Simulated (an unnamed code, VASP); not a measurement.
Given: the input of a run of the unnamed code on MgSe.

input.yaml

```yaml
crystal:
  lattice:
    - [0.0, 2.7255, 2.7255]
    - [2.7255, 0.0, 2.7255]
    - [2.7255, 2.7255, 0.0]
  atoms:
    - { symbol: Se, position: [0.5, 0.5, 0.5] }
    - { symbol: Mg, position: [0.0, 0.0, 0.0] }
kpoints:
  mp_grid: { grid: [5, 5, 5] }
scf:
  occupations: { method: fermi_dirac, width: 0.03 }
hamiltonian:
  xc: pbe
  pseudopotentials: { kind: all_electron, lapw: { basis_error: 0.002 } }
output:
  forces: true
  stress: true
  eigenvalues: true
```

Potentials or basis: all-electron LAPW, scalar-relativistic.

Command:

```sh
$ dft run input.yaml --threads 1 --pin off --max-ram 2560MiB --backend cpu --events-out ev --progress --plain --runs-dir out
```

Q: Translate it to VASP 6.6.1. Potentials there: VASP PAW PBE potentials, release 64 (Se, Mg).

A: As run (the cutoff follows the program's own potentials):

INCAR

```
ALGO = Normal
EDIFF = 1E-6
ENCUT = 600
GGA = PE
GGA_COMPAT = False
ISIF = 2
ISMEAR = -1
LASPH = True
LCHARG = False
LREAL = False
LWAVE = False
NBANDS = 11
NELM = 120
PREC = Accurate
SIGMA = 0.03
```

KPOINTS

```
k-points
0
Gamma
  5 5 5
```

The input POSCAR:

```
MgSe
1.0
    0.0000000000      2.7255000000      2.7255000000
    2.7255000000      0.0000000000      2.7255000000
    2.7255000000      2.7255000000      0.0000000000
Se Mg
1 1
Direct
    0.5000000000      0.5000000000      0.5000000000
    0.0000000000      0.0000000000      0.0000000000
```

Potentials or basis: VASP PAW PBE potentials, release 64 (Se, Mg).

The run is started by

```sh
$ cat potpaw_PBE.64/Se/POTCAR potpaw_PBE.64/Mg/POTCAR > POTCAR
$ mpirun -np 1 vasp_std > vasp.out
```

Both were run:

|  | VASP | unnamed code | unnamed code less VASP |
| --- | --- | --- | --- |
| gap on the k mesh at the Fermi level (eV) | 2.20 | 2.22 | +0.018 |
| least direct gap on the mesh (eV) | 2.59 | 2.60 | +0.007 |
| pressure (GPa) | 2.0 | 2.1 | +0.12 |

The unnamed code ran all-electron here, and VASP with PAW potentials.

Cost of the runs:

- unnamed code: 2.3 s of wall time on 1 thread of an Arm Neoverse V1, started by `dft run input.yaml --threads 1 --pin off --max-ram 2560MiB --backend cpu --events-out ev --progress --plain --runs-dir out`.

Each run was timed once on a shared host, so it is rough. A run may also have computed things that aren't shown. The unnamed code was a development build.
